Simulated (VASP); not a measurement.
# TiSi10N16 (a cell with a defect) in VASP: further runs

TiSi10N16 (a cell with a defect) is run at these levels: LDA, PBEsol; tasks: single point.

All numbers are computed with VASP 6.6.1; they aren't measurements. Logs are shortened: lines on timing, memory, paths and dates and some standing lists are left out, and cuts for length are marked.

## Step 1: The cell of the first run

The cell holds a defect, 27 atoms: a = 7.663 Å, b = 7.663 Å, c = 5.852 Å, α = 90.00°, β = 90.00°, γ = 120.00°.

## Step 2: Single point, LDA

INCAR

```
SYSTEM = TiSi10N16
PREC = Accurate
ENCUT = 520
EDIFF = 1E-6
ISMEAR = -1
SIGMA = 0.01
LREAL = .FALSE.
LASPH = .TRUE.
NELM = 120
ALGO = Normal
ISIF = 2
LWAVE = .FALSE.
LCHARG = .TRUE.
GGA = CA
LELF = .TRUE.
LVHAR = .TRUE.
NELECT = 136.0
NBANDS = 85
GGA_COMPAT = .FALSE.
```

KPOINTS

```
Automatic mesh
0
Gamma
  1 1 1
  0.25 0.25 0.25
```

POSCAR

```
TiSi10N16
1.0
    7.6633883300      0.0000000000      0.0000000000
   -3.8316941700      6.6366889800      0.0000000000
    0.0000000000      0.0000000000      5.8522780000
Si Ti N
10 1 16
Direct
    0.2405845400      0.8431155000      0.3963577500
    0.8381487600      0.6034621200      0.1363060500
    0.1702160500      0.4000671000      0.3588481100
    0.5256611100      0.6350961000      0.3654199200
    0.7683791800      0.1696784200      0.1385607300
    0.2306179100      0.8280216500      0.8787315300
    0.8188995300      0.5843368900      0.6394940900
    0.1686817100      0.4095394200      0.8578758300
    0.5896701900      0.7655679200      0.8719410300
    0.7537873000      0.1730912500      0.6210893200
    0.4419085300      0.2346507300     -0.0007327900
    0.3175873500      0.6643314200      0.3814490300
    0.7008663300      0.3519051300      0.1498144600
    0.9712686200      0.6826460400      0.3919326400
    0.2879399800      0.9615591400      0.1315525300
    0.6796558600      0.7056369400      0.1184693300
    0.3758000500      0.3757941400      0.3125914700
    0.0277867700      0.3222878200      0.1091857000
    0.6973087800      0.0338138000      0.3792478200
    0.3307869300      0.6690056600      0.8843793700
    0.6752502700      0.3372569200      0.6805799800
    0.9713003000      0.6799733900      0.8835074700
    0.3003840400      0.9678435900      0.6443476900
    0.6659028600      0.6951481700      0.6248016500
    0.3279967400      0.3299224300      0.8263477000
    0.0226405700      0.3267892700      0.6086682200
    0.6975514700      0.0270376400      0.8795162100
```

Potentials or basis: VASP PAW LDA potentials, release 64 (Si, Ti_sv, N).

Command:

```console
$ cat potpaw_LDA.64/Si/POTCAR potpaw_LDA.64/Ti_sv/POTCAR potpaw_LDA.64/N/POTCAR > POTCAR
$ mpirun -np 1 vasp_std > vasp.out
```

OUTCAR:

```text
SYSTEM = TiSi10N16
   PREC = Accurate
   ENCUT = 520
   EDIFF = 1E-6
   ISMEAR = -1
   LREAL = .FALSE.
   LASPH = .TRUE.
   NELM = 120
   ISIF = 2
   GGA = CA
   NELECT = 136.0

 ion  position               nearest neighbor table
   1  0.241  0.843  0.396-  23 1.67  15 1.74  12 1.74  14 1.80   6 2.82   6 3.03   2 3.09
   2  0.838  0.603  0.136-  13 1.67  22 1.72  14 1.74  16 1.75   4 2.86   7 2.91   7 2.95   6 3.02
                             1 3.09   5 3.09
   3  0.170  0.400  0.359-  17 1.70  18 1.74  26 1.76  12 1.76   4 2.40   8 2.92   8 2.93   5 2.97

   4  0.526  0.635  0.365-  12 1.72  17 1.76  16 1.77  24 1.78   3 2.40   2 2.86   7 2.94   9 3.02
                             9 3.09
   5  0.768  0.170  0.139-  19 1.67  13 1.72  18 1.74  27 1.79  10 2.83  11 2.90   3 2.97  10 3.03
                             2 3.09   9 3.11   8 3.14
   6  0.231  0.828  0.879-  23 1.66  15 1.73  22 1.73  20 1.74  11 2.79   1 2.82   8 3.00   2 3.02
                             9 3.02   1 3.03   7 3.08
   7  0.819  0.584  0.639-  21 1.66  22 1.76  24 1.76  14 1.77   2 2.91  10 2.94   4 2.94   2 2.95
                             9 3.05   6 3.08
   8  0.169  0.410  0.858-  25 1.63  20 1.75  18 1.75  26 1.75   3 2.92   3 2.93   6 3.00   9 3.01
                            10 3.09   5 3.14
   9  0.590  0.766  0.872-  20 1.74  24 1.74  27 1.74  16 1.76   8 3.01   4 3.02   6 3.02   7 3.05
                             4 3.09  10 3.09   5 3.11
  10  0.754  0.173  0.621-  21 1.68  19 1.69  26 1.79  27 1.80   5 2.83   7 2.94   5 3.03   8 3.09
                             9 3.09
  11  0.442  0.235  0.999-  25 1.72  13 1.93  15 1.98  17 2.31   6 2.79   5 2.90
  12  0.318  0.664  0.381-   4 1.72   1 1.74   3 1.76
  13  0.701  0.352  0.150-   2 1.67   5 1.72  11 1.93
  14  0.971  0.683  0.392-   2 1.74   7 1.77   1 1.80
  15  0.288  0.962  0.132-   6 1.73   1 1.74  11 1.98
  16  0.680  0.706  0.118-   2 1.75   9 1.76   4 1.77
  17  0.376  0.376  0.313-   3 1.70   4 1.76  11 2.31
  18  0.028  0.322  0.109-   5 1.74   3 1.74   8 1.75
  19  0.697  0.034  0.379-   5 1.67  10 1.69
  20  0.331  0.669  0.884-   6 1.74   9 1.74   8 1.75
  21  0.675  0.337  0.681-   7 1.66  10 1.68
  22  0.971  0.680  0.884-   2 1.72   6 1.73   7 1.76
  23  0.300  0.968  0.644-   6 1.66   1 1.67
  24  0.666  0.695  0.625-   9 1.74   7 1.76   4 1.78
  25  0.328  0.330  0.826-   8 1.63  11 1.72
  26  0.023  0.327  0.609-   8 1.75   3 1.76  10 1.79
  27  0.698  0.027  0.880-   9 1.74   5 1.79  10 1.80

  LATTYP: Found a hexagonal cell.
 ALAT       =     7.6633883300
 C/A-ratio  =     0.7636671597

  Lattice vectors:

 A1 = (   7.6633883300,   0.0000000000,   0.0000000000)
 A2 = (  -3.8316941700,   6.6366889800,   0.0000000000)
 A3 = (   0.0000000000,   0.0000000000,   5.8522780000)

Analysis of symmetry for initial positions (statically):
=====================================================================
 Subroutine PRICEL returns:
 Original cell was already a primitive cell.

 Routine SETGRP: Setting up the symmetry group for a
 hexagonal supercell.

 Subroutine GETGRP returns: Found  1 space group operations
 (whereof  1 operations were pure point group operations)
 out of a pool of 24 trial point group operations.

The static configuration has the point symmetry C_1 .

Analysis of symmetry for dynamics (positions and initial velocities):
=====================================================================
 Subroutine PRICEL returns:
 Original cell was already a primitive cell.

 Routine SETGRP: Setting up the symmetry group for a
 hexagonal supercell.

 Subroutine GETGRP returns: Found  1 space group operations
 (whereof  1 operations were pure point group operations)
 out of a pool of 24 trial point group operations.

The dynamic configuration has the point symmetry C_1 .

 Subroutine INISYM returns: Found  1 space group operations
 (whereof  1 operations are pure point group operations),
 and found     1 'primitive' translations

----------------------------------------------------------------------------------------

                                     Primitive cell

  volume of cell :     297.6441

[... 37 lines left out ...]
  ion indices of the primitive-cell ions
   primitive index   ion index
                 1           1
                 2           2
                 3           3
                 4           4
                 5           5
                 6           6
[... 19 lines left out ...]
                26          26
                27          27

----------------------------------------------------------------------------------------

 KPOINTS: Automatic mesh

Automatic generation of k-mesh.
 Grid dimensions read from file:
 generate k-points for:    1    1    1

 Generating k-lattice:

  Cartesian coordinates                     Fractional coordinates (reciprocal lattice)
     0.130490582  0.075338772  0.000000000     1.000000000  0.000000000  0.000000000
     0.000000000  0.150677545  0.000000000     0.000000000  1.000000000  0.000000000
     0.000000000  0.000000000  0.170873632     0.000000000  0.000000000  1.000000000

  Length of vectors
     0.150677545  0.150677545  0.170873632

  Shift w.r.t. Gamma in fractional coordinates (k-lattice)
     0.250000000  0.250000000  0.250000000

 Subroutine IBZKPT returns following result:
 ===========================================

 Found      6 irreducible k-points:

 Following reciprocal coordinates:
            Coordinates               Weight
  0.250000  0.250000  0.250000      2.000000
 -0.250000  0.500000  0.250000      2.000000
  0.500000  0.250000  0.250000      2.000000
 -0.250000 -0.250000  0.250000      2.000000
  0.250000  0.500000  0.250000      2.000000
  0.500000 -0.250000  0.250000      2.000000
   k-points           NKPTS =      6   k-points in BZ     NKDIM =      6   number of bands    NBANDS=     85
   number of dos      NEDOS =    301   number of ions     NIONS =     27
   total plane-waves  NPLWV = 172800
   dimension x,y,z NGX =    60 NGY =   60 NGZ =   48
   dimension x,y,z NGXF=   120 NGYF=  120 NGZF=   96
   ions per type =              10   1  16
   NGX,Y,Z   is equivalent  to a cutoff of  13.02, 13.02, 13.64 a.u.
   NGXF,Y,Z  is equivalent  to a cutoff of  26.03, 26.03, 27.27 a.u.
 SYSTEM =  TiSi10N16
   PREC   = accura    normal or accurate (medium, high low for compatibility)
   ISTART =      0    job   : 0-new  1-cont  2-samecut
   ICHARG =      2    charge: 1-file 2-atom 10-const
   ISPIN  =      1    spin polarized calculation?
   LNONCOLLINEAR =      F non collinear calculations
   LSORBIT =      F    spin-orbit coupling
   LASPH  =      T    aspherical Exc in radial PAW
   ENCUT  =  520.0 eV  38.22 Ry    6.18 a.u.  14.25 14.25 10.88*2*pi/ulx,y,z
   NELM   =    120;   NELMIN=  2; NELMDL= -5     # of ELM steps
   EDIFF  = 0.1E-05   stopping-criterion for ELM
   LREAL  =      F    real-space projection
   EDIFFG = 0.1E-04   stopping-criterion for IOM
   NSW    =      0    number of steps for IOM
   IBRION =     -1    ionic relax: 0-MD 1-quasi-New 2-CG
   NFREE  =      0    steps in history (QN), initial steepest desc. (CG)
   ISIF   =      2    stress and relaxation
   ISYM   =      2    0-nonsym 1-usesym 2-fastsym
   POTIM  = 0.5000    time-step for ionic-motion
   TEBEG  =    0.0;   TEEND  =   0.0 temperature during run
   PSTRESS=    0.0 pullay stress
   NELECT =     136.0000    total number of electrons
   NUPDOWN=      -1.0000    fix difference up-down
   EMIN   =  10.00;   EMAX   =-10.00  energy-range for DOS
   EFERMI =   0.00;   METHOD = LEGACY
   ISMEAR =    -1;   SIGMA  =   0.01  broadening in eV -4-tet -1-fermi 0-gaus
   EFERMI_NEDOS =   21; number of points for ismear=-14 and -15
   IALGO  =     38    algorithm
   IMIX   =      4    mixing-type and parameters
     AMIX     =   0.40;   BMIX     =  1.00
     AMIX_MAG =   1.60;   BMIX_MAG =  1.00
  volume/ion in A,a.u.               =      11.02        74.39
  Fermi-wavevector in a.u.,A,eV,Ry     =   1.260923  2.382800 21.632283  1.589928
  Thomas-Fermi vector in A             =   2.394409
   LORBIT       =      0    0 simple, 1 ext, 2 COOP (PROOUT), +10 PAW based schemes
   GGA     = CA    functional components
   LHFCALC =     F    Hartree Fock is set to
   AEXX    =    0.0000 exact exchange contribution
   IVDW    =     0    specifies the selected vdW correction
   LEPSILON=     F    determine dielectric tensor
   LRPA    =     F    only Hartree local field effects (RPA)
 non-spin polarized calculation
  energy-cutoff  :      520.00
  volume of cell :      297.64
 maximum number of plane-waves:      8005
 NGX is ok and might be reduce to    60
   NGX = 29   NGY = 29   NGZ = 21

 number of electron     136.0000000 magnetization

 Free energy of the ion-electron system (eV)
  ---------------------------------------------------
  ext. energy  EPLUGINS =         0.00000000
  ---------------------------------------------------
  free energy    TOTEN  =      -212.54833271 eV

  energy without entropy =     -212.54833271  energy(sigma->0) =     -212.54833271

 E-fermi :   6.4303     XC(G=0): -11.1043

 val. band max:        6.1723286114   @ k =   0.5000   0.2500   0.2500
 cond. band min:       8.4372877622   @ k =   0.5000   0.2500   0.2500
 fundamental gap:      2.2649591508
 Fermi energy:         6.4303098089

 k-point     1 :       0.2500    0.2500    0.2500
  band No.  band energies     occupation
      1     -49.6571      2.00000
      2     -26.4691      2.00000
      3     -26.3832      2.00000
      4     -26.3042      2.00000
      5     -11.8670      2.00000
      6     -11.2737      2.00000
[... 487 lines left out ...]
     79      11.6141      0.00000
     80      11.7576      0.00000
 [bands above 80 left out]

------------------------ aborting loop because EDIFF is reached ----------------------------------------

  FORCE on cell =-STRESS in cart. coord.  units (eV):
  Direction    XX          YY          ZZ          XY          YZ          ZX
  --------------------------------------------------------------------------------------
  -------------------------------------------------------------------------------------
  Total       50.1768176     42.7092378     18.7591879      0.9747184     -1.8696588      5.4497999
  in kB      270.0949402    229.8979803    100.9781405      5.2467757    -10.0641172     29.3355269
  external PRESSURE =     200.3236870 kB  Pullay stress =       0.0000000 kB

 VOLUME and BASIS-vectors are now :
 -----------------------------------------------------------------------------
  energy-cutoff  :      520.00
  volume of cell :      297.64
      direct lattice vectors                 reciprocal lattice vectors
     7.663388330  0.000000000  0.000000000     0.130490582  0.075338772  0.000000000
    -3.831694170  6.636688980  0.000000000     0.000000000  0.150677545  0.000000000
     0.000000000  0.000000000  5.852278000     0.000000000  0.000000000  0.170873632

 POSITION                                       TOTAL-FORCE (eV/Angst)
 -----------------------------------------------------------------------------------
     -1.38687      5.59550      2.31960         0.024672     -0.068223     -0.063562
      4.11078      4.00499      0.79770        -0.019280     -0.020470      0.021114
     -0.22850      2.65512      2.10008        -0.009318      0.098847     -0.059672
      1.59485      4.21494      2.13854        -0.000660      0.064765      0.031937
      5.23823      1.12610      0.81090         0.019946      0.049401     -0.038735
     -1.40541      5.49532      5.14258        -0.101682      0.028727      0.058108
[... 19 lines left out ...]
     -1.07865      2.16880      3.56210        -0.084274      0.001189      0.039059
      5.24201      0.17944      5.14717        -0.068941      0.150498     -0.029689
 -----------------------------------------------------------------------------------
    total drift:                               -0.000534      0.000269      0.000344

  FREE ENERGIE OF THE ION-ELECTRON SYSTEM (eV)
  ---------------------------------------------------
  free  energy   TOTEN  =      -212.5483327074 eV

  energy  without entropy=     -212.5483327074  energy(sigma->0) =     -212.54833271
```

Run time: 6.2 min. Hardware: 1 thread of Intel Xeon (Emerald Rapids), shared host; peak memory 0.39 GiB.

Results:

```yaml
Free_energy: -212.5483 eV
Largest_force: 0.322 eV/Å
```

Forces on the atoms (eV/Å):
```
Si   0.025 -0.068 -0.064
Si  -0.019 -0.020  0.021
Si  -0.009  0.099 -0.060
Si  -0.001  0.065  0.032
Si   0.020  0.049 -0.039
Si  -0.102  0.029  0.058
Si  -0.049 -0.044  0.017
Si   0.072  0.028 -0.012
Si   0.025 -0.065  0.033
Si   0.049  0.066  0.044
Ti   0.161  0.062 -0.124
N   -0.037 -0.112 -0.019
N   -0.085  0.013 -0.199
N    0.100 -0.043 -0.060
N    0.079 -0.154 -0.057
N   -0.052 -0.166  0.023
N   -0.207  0.210 -0.119
N   -0.052  0.007  0.102
N   -0.072  0.292 -0.003
N    0.013 -0.046  0.012
N    0.186  0.041  0.031
N    0.095 -0.012  0.004
N    0.071 -0.306  0.069
N   -0.058 -0.170  0.073
N    0.000  0.094  0.225
N   -0.084  0.001  0.039
N   -0.069  0.150 -0.030
```

Levels at points of the mesh, in eV from the Fermi level:
| k point | band 64 | band 65 | band 66 | band 67 | band 68 | band 69 | band 70 | band 71 | band 72 | band 73 |
| --- | --- | --- | --- | --- | --- | --- | --- | --- | --- | --- |
| (0.25, 0.25, 0.25) | -1.16 | -1.00 | -0.91 | -0.65 | -0.31 | 2.02 | 2.47 | 2.79 | 3.47 | 3.79 |

Caveat: the cell carries a net charge on a neutralising background, which shifts energy and pressure; the cell is charged against a uniform background, so pressure and absolute levels hang on convention.

## Step 3: Single point, PBEsol

INCAR

```
SYSTEM = TiSi10N16
PREC     = Accurate       ! precision mode
ENCUT    = 520            ! plane-wave cutoff, eV
EDIFF    = 1E-6           ! SCF threshold, eV
ISMEAR   = -1             ! smearing method
SIGMA    = 0.01           ! smearing width, eV
LREAL    = .False.        ! projectors in reciprocal space
LASPH    = .True.         ! aspherical terms in the spheres
NELM     = 120            ! most SCF steps
ALGO     = Normal         ! electronic algorithm
ISIF     = 2              ! what is computed and relaxed
LWAVE    = .False.        ! write WAVECAR
LCHARG   = .False.        ! write CHGCAR
GGA      = PS             ! functional
NELECT   = 136.0        
NBANDS   = 85             ! bands
GGA_COMPAT= .False.
```

KPOINTS is that of step 2.

POSCAR is that of step 2.

Potentials or basis: VASP PAW PBE potentials, release 64 (Si, Ti_sv, N).

Command:

```console
$ cat potpaw_PBE.64/Si/POTCAR potpaw_PBE.64/Ti_sv/POTCAR potpaw_PBE.64/N/POTCAR > POTCAR
$ mpirun -np 1 vasp_std > vasp.out
```

It took 4.3 min on 1 thread of Intel Xeon (Emerald Rapids), shared host; peak memory 0.47 GiB.

Results (log left out):

- Free energy: -200.7425 eV
- Largest force: 0.222 eV/Å

Forces in eV/Å, atoms in the order of the input:
```
Si   0.043 -0.096 -0.081
Si   0.013  0.023  0.025
Si  -0.074  0.069 -0.026
Si   0.036  0.107  0.046
Si   0.031  0.037 -0.089
Si  -0.069 -0.048  0.079
Si  -0.005 -0.017 -0.021
Si  -0.060  0.077  0.011
Si   0.012 -0.130  0.030
Si   0.069  0.066  0.050
Ti   0.173  0.070 -0.121
N   -0.112  0.004 -0.001
N   -0.160 -0.047 -0.083
N    0.113  0.020 -0.037
N    0.021 -0.036  0.018
N   -0.017 -0.026  0.017
N    0.013 -0.051 -0.104
N   -0.058 -0.036  0.073
N   -0.046 -0.018  0.016
N    0.013 -0.040  0.051
N   -0.032 -0.061  0.058
N    0.089  0.032 -0.020
N    0.032  0.034  0.023
N   -0.028 -0.057  0.042
N    0.157  0.019  0.048
N   -0.104 -0.048  0.028
N   -0.050  0.151 -0.032
```

Levels at points of the mesh, in eV from the Fermi level:
```
           k point  band 66  band 67  band 68  band 69  band 70  band 71
(0.25, 0.25, 0.25)    -0.90    -0.64    -0.30     2.08     2.51     2.84
```

Caveat: the cell carries a net charge on a neutralising background, which shifts energy and pressure; the cell is charged against a uniform background, so pressure and absolute levels hang on convention; the PAW data sets were made with another functional, which shifts forces and pressure a little.
